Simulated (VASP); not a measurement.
# GaAs (F-43m) in VASP: a series of runs

Runs on GaAs. Level: PBE. Tasks: relaxation of cell and atoms, single point.

Everything below comes from runs of VASP 6.6.1. Logs are shortened: lines on timing, memory, paths and dates and some standing lists are left out, and cuts for length are marked.

## 1. The cell of the first run

It takes space group F-43m (No. 216, cubic). The conventional cell has a = 5.750 Å, b = 5.750 Å, c = 5.750 Å, α = 90.00°, β = 90.00°, γ = 90.00°. Ga (site symmetry -43m) has 4 As at 2.49 Å within 3.3 Å. Within 3.3 Å of As (site symmetry -43m) lie 4 Ga at 2.49 Å.

## 2. Relaxation of cell and atoms, PBE

INCAR reads:

```
  PREC = Accurate
  ENCUT = 500
  EDIFF = 1E-7
  ISMEAR = 0
  SIGMA = 0.01
  LREAL = False
  LASPH = True
  NELM = 120
  ALGO = Normal
  ISIF = 3
  LWAVE = False
  LCHARG = False
  GGA = PE
  IBRION = 2
  NSW = 100
  EDIFFG = -0.002
  GGA_COMPAT = False
  NELMIN = 4
```

KPOINTS reads:

```
Automatic mesh
0
Gamma
  10 10 10
```

POSCAR reads:

```
GaAs
1.0
    0.0000000000      2.8750910500      2.8750910500
    2.8750910500      0.0000000000      2.8750910500
    2.8750910500      2.8750910500      0.0000000000
Ga As
1 1
Direct
    0.0000000000      0.0000000000      0.0000000000
    0.2500000000      0.2500000000      0.2500000000
```

Potentials or basis: VASP PAW PBE potentials, release 64 (Ga_d, As).

The run is started by

```bash
cat potpaw_PBE.64/Ga_d/POTCAR potpaw_PBE.64/As/POTCAR > POTCAR
mpirun -np 1 vasp_std > vasp.out
```

OUTCAR:

```text
PREC = Accurate
   ENCUT = 500
   EDIFF = 1E-7
   ISMEAR = 0
   LREAL = False
   LASPH = True
   NELM = 120
   ISIF = 3
   GGA = PE
   IBRION = 2
   NSW = 100
   EDIFFG = -0.002
   NELMIN = 4

 ion  position               nearest neighbor table
   1  0.000  0.000  0.000-   2 2.49   2 2.49   2 2.49   2 2.49
   2  0.250  0.250  0.250-   1 2.49   1 2.49   1 2.49   1 2.49

  LATTYP: Found a face centered cubic cell.
 ALAT       =     5.7501821000

  Lattice vectors:

 A1 = (   0.0000000000,   2.8750910500,   2.8750910500)
 A2 = (   2.8750910500,   0.0000000000,   2.8750910500)
 A3 = (   2.8750910500,   2.8750910500,   0.0000000000)

Analysis of symmetry for initial positions (statically):
=====================================================================
 Subroutine PRICEL returns:
 Original cell was already a primitive cell.

 Routine SETGRP: Setting up the symmetry group for a
 face centered cubic supercell.

 Subroutine GETGRP returns: Found 24 space group operations
 (whereof 24 operations were pure point group operations)
 out of a pool of 48 trial point group operations.

The static configuration has the point symmetry T_d .

Analysis of symmetry for dynamics (positions and initial velocities):
=====================================================================
 Subroutine PRICEL returns:
 Original cell was already a primitive cell.

 Routine SETGRP: Setting up the symmetry group for a
 face centered cubic supercell.

 Subroutine GETGRP returns: Found 24 space group operations
 (whereof 24 operations were pure point group operations)
 out of a pool of 48 trial point group operations.

The dynamic configuration has the point symmetry T_d .

 Subroutine INISYM returns: Found 24 space group operations
 (whereof 24 operations are pure point group operations),
 and found     1 'primitive' translations

----------------------------------------------------------------------------------------

                                     Primitive cell

  volume of cell :      47.5319

  direct lattice vectors                    reciprocal lattice vectors
     0.000000000  2.875091050  2.875091050    -0.173907536  0.173907536  0.173907536
     2.875091050  0.000000000  2.875091050     0.173907536 -0.173907536  0.173907536
     2.875091050  2.875091050  0.000000000     0.173907536  0.173907536 -0.173907536

  length of vectors
     4.065992756  4.065992756  4.065992756     0.301216688  0.301216688  0.301216688

  position of ions in fractional coordinates (direct lattice)
     0.000000000  0.000000000  0.000000000
     0.250000000  0.250000000  0.250000000

  ion indices of the primitive-cell ions
   primitive index   ion index
                 1           1
                 2           2

----------------------------------------------------------------------------------------

 KPOINTS: Automatic mesh

Automatic generation of k-mesh.
 Grid dimensions read from file:
 generate k-points for:   10   10   10

 Generating k-lattice:

  Cartesian coordinates                     Fractional coordinates (reciprocal lattice)
    -0.017390754  0.017390754  0.017390754     0.100000000  0.000000000  0.000000000
     0.017390754 -0.017390754  0.017390754     0.000000000  0.100000000  0.000000000
     0.017390754  0.017390754 -0.017390754     0.000000000  0.000000000  0.100000000

  Length of vectors
     0.030121669  0.030121669  0.030121669

  Shift w.r.t. Gamma in fractional coordinates (k-lattice)
     0.000000000  0.000000000  0.000000000

 Subroutine IBZKPT returns following result:
 ===========================================

 Found     47 irreducible k-points:

 Following reciprocal coordinates:
            Coordinates               Weight
  0.000000  0.000000  0.000000      1.000000
  0.100000  0.000000  0.000000      8.000000
  0.200000  0.000000  0.000000      8.000000
  0.300000  0.000000  0.000000      8.000000
  0.400000  0.000000  0.000000      8.000000
  0.500000  0.000000  0.000000      4.000000
[... 16 lines left out ...]
  0.300000  0.300000  0.000000      6.000000
  0.400000  0.300000  0.000000     24.000000
 [... further k-points ...]
   k-points           NKPTS =     47   k-points in BZ     NKDIM =     47   number of bands    NBANDS=     13
   number of dos      NEDOS =    301   number of ions     NIONS =      2
   total plane-waves  NPLWV =  27000
   dimension x,y,z NGX =    30 NGY =   30 NGZ =   30
   dimension x,y,z NGXF=    60 NGYF=   60 NGZF=   60
   ions per type =               1   1
   NGX,Y,Z   is equivalent  to a cutoff of  12.27, 12.27, 12.27 a.u.
   NGXF,Y,Z  is equivalent  to a cutoff of  24.53, 24.53, 24.53 a.u.
 SYSTEM =  unknown system
   PREC   = accura    normal or accurate (medium, high low for compatibility)
   ISTART =      0    job   : 0-new  1-cont  2-samecut
   ICHARG =      2    charge: 1-file 2-atom 10-const
   ISPIN  =      1    spin polarized calculation?
   LNONCOLLINEAR =      F non collinear calculations
   LSORBIT =      F    spin-orbit coupling
   LASPH  =      T    aspherical Exc in radial PAW
   ENCUT  =  500.0 eV  36.75 Ry    6.06 a.u.   7.41  7.41  7.41*2*pi/ulx,y,z
   NELM   =    120;   NELMIN=  4; NELMDL= -5     # of ELM steps
   EDIFF  = 0.1E-06   stopping-criterion for ELM
   LREAL  =      F    real-space projection
   EDIFFG = -.2E-02   stopping-criterion for IOM
   NSW    =    100    number of steps for IOM
   IBRION =      2    ionic relax: 0-MD 1-quasi-New 2-CG
   NFREE  =      1    steps in history (QN), initial steepest desc. (CG)
   ISIF   =      3    stress and relaxation
   ISYM   =      2    0-nonsym 1-usesym 2-fastsym
   POTIM  = 0.5000    time-step for ionic-motion
   TEBEG  =    0.0;   TEEND  =   0.0 temperature during run
   PSTRESS=    0.0 pullay stress
   NELECT =      18.0000    total number of electrons
   NUPDOWN=      -1.0000    fix difference up-down
   EMIN   =  10.00;   EMAX   =-10.00  energy-range for DOS
   EFERMI =   0.00;   METHOD = LEGACY
   ISMEAR =     0;   SIGMA  =   0.01  broadening in eV -4-tet -1-fermi 0-gaus
   EFERMI_NEDOS =   21; number of points for ismear=-14 and -15
   IALGO  =     38    algorithm
   IMIX   =      4    mixing-type and parameters
     AMIX     =   0.40;   BMIX     =  1.00
     AMIX_MAG =   1.60;   BMIX_MAG =  1.00
  volume/ion in A,a.u.               =      23.77       160.38
  Fermi-wavevector in a.u.,A,eV,Ry     =   1.184415  2.238221 19.086796  1.402840
  Thomas-Fermi vector in A             =   2.320630
   LORBIT       =      0    0 simple, 1 ext, 2 COOP (PROOUT), +10 PAW based schemes
   GGA     = PE    functional components
   LHFCALC =     F    Hartree Fock is set to
   AEXX    =    0.0000 exact exchange contribution
   IVDW    =     0    specifies the selected vdW correction
   LEPSILON=     F    determine dielectric tensor
   LRPA    =     F    only Hartree local field effects (RPA)
 conjugate gradient relaxation of ions
 non-spin polarized calculation
 Gauss-broadening in eV      SIGMA  =   0.01
  energy-cutoff  :      500.00
  volume of cell :       47.53
 maximum number of plane-waves:      1243
 NGX is ok and might be reduce to    30

 number of electron      17.9999988 magnetization

 Free energy of the ion-electron system (eV)
  ---------------------------------------------------
  ext. energy  EPLUGINS =         0.00000000
  ---------------------------------------------------
  free energy    TOTEN  =        -8.27519915 eV

  energy without entropy =       -8.27519915  energy(sigma->0) =       -8.27519915

 E-fermi :   3.5628     XC(G=0):  -9.3615

 val. band max:        3.4674303429   @ k =   0.0000   0.0000   0.0000
 cond. band min:       3.6124014577   @ k =   0.0000   0.0000   0.0000
 fundamental gap:      0.1449711149
 Fermi energy:         3.5628258156

 k-point     1 :       0.0000    0.0000    0.0000
  band No.  band energies     occupation
      1     -11.2557      2.00000
      2     -11.2557      2.00000
      3     -11.2557      2.00000
      4     -11.1882      2.00000
      5     -11.1882      2.00000
      6      -8.9053      2.00000
      7       3.4674      2.00000
      8       3.4674      2.00000
      9       3.4674      2.00000
     10       3.6124      0.00000
     11       7.1823      0.00000
     12       7.1823      0.00000
     13       7.1823      0.00000

 k-point     2 :       0.1000    0.0000    0.0000
  band No.  band energies     occupation
      1     -11.2625      2.00000
      2     -11.2537      2.00000
      3     -11.2537      2.00000
      4     -11.1883      2.00000
      5     -11.1883      2.00000
      6      -8.7965      2.00000
      7       1.8985      2.00000
      8       3.3212      2.00000
      9       3.3212      2.00000
     10       4.6924      0.00000
     11       7.3897      0.00000
     12       7.4025      0.00000
     13       7.4025      0.00000

 k-point     3 :       0.2000    0.0000    0.0000
  band No.  band energies     occupation
      1     -11.2797      2.00000
      2     -11.2489      2.00000
      3     -11.2489      2.00000
      4     -11.1882      2.00000
      5     -11.1882      2.00000
      6      -8.4839      2.00000
      7       0.2135      2.00000
      8       3.0025      2.00000
      9       3.0025      2.00000
     10       4.8654      0.00000
     11       7.8403      0.00000
     12       7.8403      0.00000
     13       8.4339      0.00000
[... 305 lines left out ...]
 k-point    23 :       0.3000    0.3000    0.0000
  band No.  band energies     occupation
      1     -11.3208      2.00000
      2     -11.2292      2.00000
      3     -11.2292      2.00000
      4     -11.2008      2.00000
      5     -11.1811      2.00000
      6      -7.7054      2.00000
      7      -1.3256      2.00000
      8       1.5716      2.00000
      9       1.5716      2.00000
     10       5.2209      0.00000
     11       6.3349      0.00000
     12      10.6956      0.00000
     13      10.6956      0.00000

 k-point    24 :       0.4000    0.3000    0.0000
  band No.  band energies     occupation
      1     -11.3312      2.00000
      2     -11.2254      2.00000
      3     -11.2242      2.00000
      4     -11.2024      2.00000
      5     -11.1801      2.00000
      6      -7.3045      2.00000
      7      -2.0673      2.00000
      8       1.0526      2.00000
      9       1.3679      2.00000
     10       5.3517      0.00000
     11       6.2925      0.00000
     12      10.5384      0.00000
     13      11.1689      0.00000

 [... further k-points ...]

------------------------ aborting loop because EDIFF is reached ----------------------------------------

  FORCE on cell =-STRESS in cart. coord.  units (eV):
  Direction    XX          YY          ZZ          XY          YZ          ZX
  --------------------------------------------------------------------------------------
  -------------------------------------------------------------------------------------
  Total        0.0008231      0.0008231      0.0008231     -0.0000000     -0.0000000     -0.0000000
  in kB        0.0277456      0.0277456      0.0277456     -0.0000000     -0.0000000     -0.0000000
  external PRESSURE =       0.0277456 kB  Pullay stress =       0.0000000 kB

 VOLUME and BASIS-vectors are now :
 -----------------------------------------------------------------------------
  energy-cutoff  :      500.00
  volume of cell :       47.53
      direct lattice vectors                 reciprocal lattice vectors
     0.000000000  2.875091050  2.875091050    -0.173907536  0.173907536  0.173907536
     2.875091050  0.000000000  2.875091050     0.173907536 -0.173907536  0.173907536
     2.875091050  2.875091050  0.000000000     0.173907536  0.173907536 -0.173907536

 POSITION                                       TOTAL-FORCE (eV/Angst)
 -----------------------------------------------------------------------------------
      0.00000      0.00000      0.00000        -0.000000     -0.000000     -0.000000
      1.43755      1.43755      1.43755         0.000000      0.000000      0.000000
 -----------------------------------------------------------------------------------
    total drift:                                0.000000      0.000000      0.000000

  FREE ENERGIE OF THE ION-ELECTRON SYSTEM (eV)
  ---------------------------------------------------
  free  energy   TOTEN  =        -8.2751991488 eV

  energy  without entropy=       -8.2751991488  energy(sigma->0) =       -8.27519915

 reached required accuracy - stopping structural energy minimisation
```

It took 29 s on 1 thread of AMD EPYC (Zen 3), shared host; peak memory 0.15 GiB.

What came out:

```yaml
Free_energy: -8.2752 eV
Pressure_after_relaxing: 0.0 GPa
Band_gap_on_the_k_mesh: 0.14 eV
```

Final structure:
```yaml
crystal:
  lattice:
    - [0.00000, 2.87509, 2.87509]
    - [2.87509, 0.00000, 2.87509]
    - [2.87509, 2.87509, 0.00000]
  atoms:
    - { symbol: Ga, position: [0.00000, 0.00000, 0.00000] }
    - { symbol: As, position: [0.25000, 0.25000, 0.25000] }
```

Levels at points of the mesh, in eV from the valence-band top:
| k point | band 6 | band 7 | band 8 | band 9 | band 10 | band 11 | band 12 | band 13 |
| --- | --- | --- | --- | --- | --- | --- | --- | --- |
| (0.00, 0.00, 0.00) | -12.37 | 0.00 | 0.00 | 0.00 | 0.15 | 3.71 | 3.71 | 3.71 |
| (0.50, 0.00, 0.00) | -10.76 | -6.37 | -1.07 | -1.07 | 0.86 | 4.62 | 4.62 | 7.70 |
| (0.50, 0.50, 0.00) | -10.09 | -6.59 | -2.50 | -2.50 | 1.56 | 1.68 | 9.77 | 9.77 |

Caveat: the relaxation stopped at its first step, so nothing moved; semilocal functionals underestimate gaps, and a narrow one can read as zero.

(Part 1 of 2 ends here.)
